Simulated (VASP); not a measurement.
# YCdC4N4 (P-43m) in VASP: further runs

Runs on YCdC4N4. Level: PBE. Tasks: single point, relaxation of cell and atoms.

Program: VASP 6.6.1. These are calculated values, not measurements. Logs are shortened: lines on timing, memory, paths and dates and some standing lists are left out, and cuts for length are marked.

### Step 1. The cell of the first run

The structure is cubic, space group P-43m (No. 215). Conventional cell: a = 6.548 Å, b = 6.548 Å, c = 6.548 Å, α = 90.00°, β = 90.00°, γ = 90.00°. Within 3.0 Å of Y (site symmetry -43m) lie 4 N at 2.27 Å. Within 2.9 Å of Cd (site symmetry -43m) lie 4 C at 2.22 Å. Within 1.6 Å of C (site symmetry 3m) lie 1 N at 1.18 Å. Within 1.6 Å of N (site symmetry 3m) lie 1 C at 1.18 Å.

### Step 2. Single point, PBE

Contents of INCAR:

```
SYSTEM = YCdC4N4
PREC = Accurate
ENCUT = 520
EDIFF = 1E-7
ISMEAR = 0
SIGMA = 0.1
LREAL = .False.
LASPH = .True.
NELM = 60
ALGO = Normal
ISIF = 2
LWAVE = .False.
LCHARG = .False.
GGA = PE
NBANDS = 40
```

Contents of KPOINTS:

```
Automatic mesh
0
Gamma
  4 4 4
  0 0 0
```

Contents of POSCAR:

```
YCdC4N4
1.0
    6.5478013273      0.0000000000      0.0000000000
    0.0000000000      6.5478013273      0.0000000000
    0.0000000000      0.0000000000      6.5478013273
Y Cd C N
1 1 4 4
Direct
    0.5000000000      0.5000000000      0.5000000000
    0.0000000000      0.0000000000      0.0000000000
    0.1960346444      0.1960346444      0.1960346444
    0.1960346444      0.8039653556      0.8039653556
    0.8039653556      0.1960346444      0.8039653556
    0.8039653556      0.8039653556      0.1960346444
    0.2997816500      0.2997816500      0.2997816500
    0.2997816500      0.7002183500      0.7002183500
    0.7002183500      0.2997816500      0.7002183500
    0.7002183500      0.7002183500      0.2997816500
```

Potentials or basis: VASP PAW PBE potentials, release 64 (Y_sv, Cd, C, N).

On the command line:

```bash
cat potpaw_PBE.64/Y_sv/POTCAR potpaw_PBE.64/Cd/POTCAR potpaw_PBE.64/C/POTCAR potpaw_PBE.64/N/POTCAR > POTCAR
mpirun -np 1 vasp_std > vasp.out
```

OUTCAR:

```text
SYSTEM = YCdC4N4
   PREC = Accurate
   ENCUT = 520
   EDIFF = 1E-7
   ISMEAR = 0
   LREAL = .False.
   LASPH = .True.
   NELM = 60
   ISIF = 2
   GGA = PE

 ion  position               nearest neighbor table
   1  0.500  0.500  0.500-   7 2.27   8 2.27   9 2.27  10 2.27
   2  0.000  0.000  0.000-   3 2.22   4 2.22   5 2.22   6 2.22
   3  0.196  0.196  0.196-   7 1.18   2 2.22
   4  0.196  0.804  0.804-   8 1.18   2 2.22
   5  0.804  0.196  0.804-   9 1.18   2 2.22
   6  0.804  0.804  0.196-  10 1.18   2 2.22
   7  0.300  0.300  0.300-   3 1.18   1 2.27
   8  0.300  0.700  0.700-   4 1.18   1 2.27
   9  0.700  0.300  0.700-   5 1.18   1 2.27
  10  0.700  0.700  0.300-   6 1.18   1 2.27

  LATTYP: Found a simple cubic cell.
 ALAT       =     6.5478013273

  Lattice vectors:

 A1 = (   6.5478013273,   0.0000000000,   0.0000000000)
 A2 = (   0.0000000000,   6.5478013273,   0.0000000000)
 A3 = (   0.0000000000,   0.0000000000,   6.5478013273)

Analysis of symmetry for initial positions (statically):
=====================================================================
 Subroutine PRICEL returns:
 Original cell was already a primitive cell.

 Routine SETGRP: Setting up the symmetry group for a
 simple cubic supercell.

 Subroutine GETGRP returns: Found 24 space group operations
 (whereof 24 operations were pure point group operations)
 out of a pool of 48 trial point group operations.

The static configuration has the point symmetry T_d .

Analysis of symmetry for dynamics (positions and initial velocities):
=====================================================================
 Subroutine PRICEL returns:
 Original cell was already a primitive cell.

 Routine SETGRP: Setting up the symmetry group for a
 simple cubic supercell.

 Subroutine GETGRP returns: Found 24 space group operations
 (whereof 24 operations were pure point group operations)
 out of a pool of 48 trial point group operations.

The dynamic configuration has the point symmetry T_d .

 Subroutine INISYM returns: Found 24 space group operations
 (whereof 24 operations are pure point group operations),
 and found     1 'primitive' translations

[... 96 lines left out ...]
   LREAL  =      F    real-space projection
   EDIFFG = 0.1E-05   stopping-criterion for IOM
   NSW    =      0    number of steps for IOM
   IBRION =     -1    ionic relax: 0-MD 1-quasi-New 2-CG
   NFREE  =      0    steps in history (QN), initial steepest desc. (CG)
   ISIF   =      2    stress and relaxation
   ISYM   =      2    0-nonsym 1-usesym 2-fastsym
   POTIM  = 0.5000    time-step for ionic-motion
   TEBEG  =    0.0;   TEEND  =   0.0 temperature during run
   PSTRESS=    0.0 pullay stress
   NELECT =      59.0000    total number of electrons
   NUPDOWN=      -1.0000    fix difference up-down
   EMIN   =  10.00;   EMAX   =-10.00  energy-range for DOS
   EFERMI =   0.00;   METHOD = LEGACY
   ISMEAR =     0;   SIGMA  =   0.10  broadening in eV -4-tet -1-fermi 0-gaus
   EFERMI_NEDOS =   21; number of points for ismear=-14 and -15
   IALGO  =     38    algorithm
   IMIX   =      4    mixing-type and parameters
     AMIX     =   0.40;   BMIX     =  1.00
     AMIX_MAG =   1.60;   BMIX_MAG =  1.00
  volume/ion in A,a.u.               =      28.07       189.44
  Fermi-wavevector in a.u.,A,eV,Ry     =   0.973337  1.839341 12.889961  0.947385
  Thomas-Fermi vector in A             =   2.103709
   LORBIT       =      0    0 simple, 1 ext, 2 COOP (PROOUT), +10 PAW based schemes
   GGA     = PE    functional components
   LHFCALC =     F    Hartree Fock is set to
   AEXX    =    0.0000 exact exchange contribution
   IVDW    =     0    specifies the selected vdW correction
   LEPSILON=     F    determine dielectric tensor
   LRPA    =     F    only Hartree local field effects (RPA)
 non-spin polarized calculation
 Gauss-broadening in eV      SIGMA  =   0.10
  energy-cutoff  :      520.00
  volume of cell :      280.73
 maximum number of plane-waves:      7596
 NGX is ok and might be reduce to    50

 number of electron      59.0000008 magnetization

 Free energy of the ion-electron system (eV)
  ---------------------------------------------------
  ext. energy  EPLUGINS =         0.00000000
  ---------------------------------------------------
  free energy    TOTEN  =       -75.98877509 eV

  energy without entropy =      -75.92294182  energy(sigma->0) =      -75.95585845

 E-fermi :   0.8718     XC(G=0):  -6.2653

 val. band max:        0.8667091826   @ k =   0.5000   0.2500   0.0000
 cond. band min:       0.8932228957   @ k =   0.5000   0.5000   0.2500
 fundamental gap:      0.0265137131
 Fermi energy:         0.8718108674

 k-point     1 :       0.0000    0.0000    0.0000
  band No.  band energies     occupation
      1     -43.4860      2.00000
      2     -23.6284      2.00000
      3     -23.6284      2.00000
      4     -23.6284      2.00000
      5     -19.2691      2.00000
      6     -19.1718      2.00000
[... 419 lines left out ...]
     39       3.3431      0.00000
     40       3.3431      0.00000

------------------------ aborting loop because EDIFF is reached ----------------------------------------

  FORCE on cell =-STRESS in cart. coord.  units (eV):
  Direction    XX          YY          ZZ          XY          YZ          ZX
  --------------------------------------------------------------------------------------
  -------------------------------------------------------------------------------------
  Total        0.6894290      0.6894290      0.6894290      0.0000000      0.0000000      0.0000000
  in kB        3.9347181      3.9347181      3.9347181      0.0000000      0.0000000      0.0000000
  external PRESSURE =       3.9347181 kB  Pullay stress =       0.0000000 kB

 VOLUME and BASIS-vectors are now :
 -----------------------------------------------------------------------------
  energy-cutoff  :      520.00
  volume of cell :      280.73
      direct lattice vectors                 reciprocal lattice vectors
     6.547801327  0.000000000  0.000000000     0.152723021  0.000000000  0.000000000
     0.000000000  6.547801327  0.000000000     0.000000000  0.152723021  0.000000000
     0.000000000  0.000000000  6.547801327     0.000000000  0.000000000  0.152723021

 POSITION                                       TOTAL-FORCE (eV/Angst)
 -----------------------------------------------------------------------------------
      3.27390      3.27390      3.27390        -0.000000      0.000000      0.000000
      0.00000      0.00000      0.00000        -0.000000      0.000000      0.000000
      1.28360      1.28360      1.28360        -0.173606     -0.173606     -0.173606
      1.28360      5.26421      5.26421        -0.173606      0.173606      0.173606
      5.26421      1.28360      5.26421         0.173606     -0.173606      0.173606
      5.26421      5.26421      1.28360         0.173606      0.173606     -0.173606
      1.96291      1.96291      1.96291         0.209078      0.209078      0.209078
      1.96291      4.58489      4.58489         0.209078     -0.209078     -0.209078
      4.58489      1.96291      4.58489        -0.209078      0.209078     -0.209078
      4.58489      4.58489      1.96291        -0.209078     -0.209078      0.209078
 -----------------------------------------------------------------------------------
    total drift:                               -0.000000     -0.000000      0.000000

  FREE ENERGIE OF THE ION-ELECTRON SYSTEM (eV)
  ---------------------------------------------------
  free  energy   TOTEN  =       -75.9887750856 eV

  energy  without entropy=      -75.9229418229  energy(sigma->0) =      -75.95585845
```

OSZICAR:

```text
N       E                     dE             d eps       ncg     rms          rms(c)
DAV:   1     0.413235783178E+03    0.41324E+03   -0.26501E+04   800   0.125E+03
DAV:   2    -0.381495707155E+02   -0.45139E+03   -0.43991E+03  1032   0.314E+02
DAV:   3    -0.853670140893E+02   -0.47217E+02   -0.46773E+02  1120   0.989E+01
DAV:   4    -0.872249857538E+02   -0.18580E+01   -0.18332E+01  1192   0.176E+01
DAV:   5    -0.872818488169E+02   -0.56863E-01   -0.56758E-01  1176   0.235E+00    0.313E+01
DAV:   6    -0.765418065676E+02    0.10740E+02   -0.31618E+01  1024   0.398E+01    0.249E+01
DAV:   7    -0.760341784265E+02    0.50763E+00   -0.75974E+00  1128   0.127E+01    0.155E+01
DAV:   8    -0.759769072624E+02    0.57271E-01   -0.83042E-01  1120   0.474E+00    0.268E+00
DAV:   9    -0.759856472602E+02   -0.87400E-02   -0.42658E-02  1144   0.111E+00    0.567E-01
DAV:  10    -0.759874589755E+02   -0.18117E-02   -0.64069E-03  1096   0.493E-01    0.285E-01
DAV:  11    -0.759885620243E+02   -0.11030E-02   -0.15442E-03   984   0.234E-01    0.939E-02
DAV:  12    -0.759887398465E+02   -0.17782E-03   -0.33254E-04  1056   0.110E-01    0.334E-02
DAV:  13    -0.759887634626E+02   -0.23616E-04   -0.39269E-05  1120   0.353E-02    0.235E-02
DAV:  14    -0.759887699470E+02   -0.64844E-05   -0.10771E-05  1072   0.202E-02    0.712E-03
DAV:  15    -0.759887748521E+02   -0.49052E-05   -0.53647E-06   976   0.155E-02    0.366E-03
DAV:  16    -0.759887750433E+02   -0.19114E-06   -0.56315E-07  1088   0.301E-03    0.111E-03
DAV:  17    -0.759887750856E+02   -0.42294E-07   -0.15251E-07   744   0.215E-03
   1 F= -.75988775E+02 E0= -.75955858E+02  d E =-.658333E-01
```

stdout:

```text
POSCAR found type information on POSCAR Y CdC N
 POSCAR found :  4 types and      10 ions
 scaLAPACK will be used
 LDA part: xc-table for (Slater+PW92), standard interpolation
 POSCAR, INCAR and KPOINTS ok, starting setup
 FFT: planning ... GRIDC
 FFT: planning ... GRID_SOFT
 FFT: planning ... GRID
 WAVECAR not read
 entering main loop
```

It took 88 s on 1 thread of AMD EPYC 9R45 (Zen 5), shared host; peak memory 0.4 GiB.

Results:

```
Free energy            : -75.9888 eV
Pressure               : 0.4 GPa
Largest force          : 0.362 eV/Å
Band gap on the k mesh : zero (an odd number of electrons rules out a gap without spin polarisation)
```

Forces in eV/Å, atoms in the order of the input:
```
Y    0.000  0.000  0.000
Cd   0.000  0.000  0.000
C   -0.174 -0.174 -0.174
C   -0.174  0.174  0.174
C    0.174 -0.174  0.174
C    0.174  0.174 -0.174
N    0.209  0.209  0.209
N    0.209 -0.209 -0.209
N   -0.209  0.209 -0.209
N   -0.209 -0.209  0.209
```

Levels at points of the mesh, in eV from the Fermi level:
```
           k point  band 27  band 28  band 29  band 30  band 31  band 32
(0.00, 0.00, 0.00)    -5.36    -5.36    -5.36     0.09     0.09     0.19
(0.50, 0.00, 0.00)    -5.49    -5.41    -5.41    -0.08     0.30     0.59
(0.50, 0.50, 0.00)    -5.51    -5.41    -5.41    -0.05     0.25     0.74
(0.50, 0.50, 0.50)    -5.39    -5.39    -5.39     0.10     0.10     0.66
```

Caveat: an odd number of electrons without spin polarisation forces a metal; a magnetic or distorted state may lie lower.

### Step 3. Single point, PBE

This run uses another cell than the first one, of 23.99 Å³/atom.

Contents of INCAR:

```
SYSTEM = YCdC4N4
PREC     = Accurate       ! precision mode
ENCUT    = 520            ! plane-wave cutoff, eV
EDIFF    = 1E-7           ! SCF threshold, eV
ISMEAR   = 0              ! smearing method
SIGMA    = 0.1            ! smearing width, eV
LREAL    = .FALSE.        ! projectors in reciprocal space
LASPH    = .TRUE.         ! aspherical terms in the spheres
NELM     = 60             ! most SCF steps
ALGO     = Normal         ! electronic algorithm
ISIF     = 2              ! what is computed and relaxed
LWAVE    = .FALSE.        ! write WAVECAR
LCHARG   = .TRUE.         ! write CHGCAR
GGA      = PE             ! functional
LELF     = .TRUE.         ! ELF
LVHAR    = .TRUE.       
NBANDS   = 40             ! bands
```

Contents of KPOINTS:

```
regular mesh
0
G
  4 4 4
  0 0 0
```

Contents of POSCAR:

```
YCdC4N4
1.0
    6.2134436000      0.0000000000      0.0000000000
    0.0000000000      6.2134436000      0.0000000000
    0.0000000000      0.0000000000      6.2134436000
Y Cd C N
1 1 4 4
Direct
    0.5000000000      0.5000000000      0.5000000000
    0.0000000000      0.0000000000      0.0000000000
    0.1859319800      0.1859319800      0.1859319800
    0.1859319800      0.8140680200      0.8140680200
    0.8140680200      0.1859319800      0.8140680200
    0.8140680200      0.8140680200      0.1859319800
    0.2946478300      0.2946478300      0.2946478300
    0.2946478300      0.7053521700      0.7053521700
    0.7053521700      0.2946478300      0.7053521700
    0.7053521700      0.7053521700      0.2946478300
```

Potentials or basis: VASP PAW PBE potentials, release 64 (Y_sv, Cd, C, N).

On the command line:

```bash
cat potpaw_PBE.64/Y_sv/POTCAR potpaw_PBE.64/Cd/POTCAR potpaw_PBE.64/C/POTCAR potpaw_PBE.64/N/POTCAR > POTCAR
mpirun -np 1 vasp_std > vasp.out
```

OUTCAR:

```text
SYSTEM = YCdC4N4
   PREC = Accurate
   ENCUT = 520
   EDIFF = 1E-7
   ISMEAR = 0
   LREAL = .FALSE.
   LASPH = .TRUE.
   NELM = 60
   ISIF = 2
   GGA = PE

 ion  position               nearest neighbor table
   1  0.500  0.500  0.500-   7 2.21   8 2.21   9 2.21  10 2.21
   2  0.000  0.000  0.000-   3 2.00   4 2.00   5 2.00   6 2.00
   3  0.186  0.186  0.186-   7 1.17   2 2.00
   4  0.186  0.814  0.814-   8 1.17   2 2.00
   5  0.814  0.186  0.814-   9 1.17   2 2.00
   6  0.814  0.814  0.186-  10 1.17   2 2.00
   7  0.295  0.295  0.295-   3 1.17   1 2.21
   8  0.295  0.705  0.705-   4 1.17   1 2.21
   9  0.705  0.295  0.705-   5 1.17   1 2.21
  10  0.705  0.705  0.295-   6 1.17   1 2.21

  LATTYP: Found a simple cubic cell.
 ALAT       =     6.2134436000

  Lattice vectors:

 A1 = (   6.2134436000,   0.0000000000,   0.0000000000)
 A2 = (   0.0000000000,   6.2134436000,   0.0000000000)
 A3 = (   0.0000000000,   0.0000000000,   6.2134436000)

Analysis of symmetry for initial positions (statically):
[... 184 lines left out ...]
      1     -42.5352      2.00000
      2     -22.7758      2.00000
      3     -22.7758      2.00000
      4     -22.7758      2.00000
      5     -18.8387      2.00000
      6     -18.6897      2.00000
[... 419 lines left out ...]
     39       4.3129      0.00000
     40       4.3129      0.00000

------------------------ aborting loop because EDIFF is reached ----------------------------------------

  FORCE on cell =-STRESS in cart. coord.  units (eV):
  Direction    XX          YY          ZZ          XY          YZ          ZX
  --------------------------------------------------------------------------------------
  -------------------------------------------------------------------------------------
  Total       11.9332835     11.9332835     11.9332835      0.0000000      0.0000000     -0.0000000
  in kB       79.7027781     79.7027781     79.7027781      0.0000000      0.0000000     -0.0000000
  external PRESSURE =      79.7027781 kB  Pullay stress =       0.0000000 kB

 VOLUME and BASIS-vectors are now :
 -----------------------------------------------------------------------------
  energy-cutoff  :      520.00
  volume of cell :      239.88
      direct lattice vectors                 reciprocal lattice vectors
     6.213443600  0.000000000  0.000000000     0.160941350  0.000000000  0.000000000
     0.000000000  6.213443600  0.000000000     0.000000000  0.160941350  0.000000000
     0.000000000  0.000000000  6.213443600     0.000000000  0.000000000  0.160941350

 POSITION                                       TOTAL-FORCE (eV/Angst)
 -----------------------------------------------------------------------------------
      3.10672      3.10672      3.10672        -0.000000      0.000000     -0.000000
      0.00000      0.00000      0.00000        -0.000000      0.000000     -0.000000
      1.15528      1.15528      1.15528         0.970348      0.970348      0.970348
      1.15528      5.05817      5.05817         0.970348     -0.970348     -0.970348
      5.05817      1.15528      5.05817        -0.970348      0.970348     -0.970348
      5.05817      5.05817      1.15528        -0.970348     -0.970348      0.970348
      1.83078      1.83078      1.83078         0.332321      0.332321      0.332321
      1.83078      4.38267      4.38267         0.332321     -0.332321     -0.332321
      4.38267      1.83078      4.38267        -0.332321      0.332321     -0.332321
      4.38267      4.38267      1.83078        -0.332321     -0.332321      0.332321
 -----------------------------------------------------------------------------------
    total drift:                                0.000000      0.000000      0.000000

  FREE ENERGIE OF THE ION-ELECTRON SYSTEM (eV)
  ---------------------------------------------------
  free  energy   TOTEN  =       -74.7239569187 eV

  energy  without entropy=      -74.6582273995  energy(sigma->0) =      -74.69109216
```

stdout:

```text
POSCAR found type information on POSCAR Y CdC N
 POSCAR found :  4 types and      10 ions
 scaLAPACK will be used
 LDA part: xc-table for (Slater+PW92), standard interpolation
 POSCAR, INCAR and KPOINTS ok, starting setup
 FFT: planning ... GRIDC
 FFT: planning ... GRID_SOFT
 FFT: planning ... GRID
 WAVECAR not read
 entering main loop
```

Run time: 80 s. Hardware: 1 thread of AMD EPYC 9R45 (Zen 5), shared host; peak memory 0.35 GiB.

Results:

- Free energy: -74.7240 eV
- Pressure: 8.0 GPa
- Largest force: 1.681 eV/Å
- Band gap on the k mesh: zero (an odd number of electrons rules out a gap without spin polarisation)

Forces in eV/Å, atoms in the order of the input:
```
Y    0.000  0.000  0.000
Cd   0.000  0.000  0.000
C    0.970  0.970  0.970
C    0.970 -0.970 -0.970
C   -0.970  0.970 -0.970
C   -0.970 -0.970  0.970
N    0.332  0.332  0.332
N    0.332 -0.332 -0.332
N   -0.332  0.332 -0.332
N   -0.332 -0.332  0.332
```

Caveat: the cell stands under pressure; an odd number of electrons without spin polarisation forces a metal; a magnetic or distorted state may lie lower.

[end of part 1 of 3]

The gap in the log of VASP goes by the Fermi energy; the results here count the filled bands.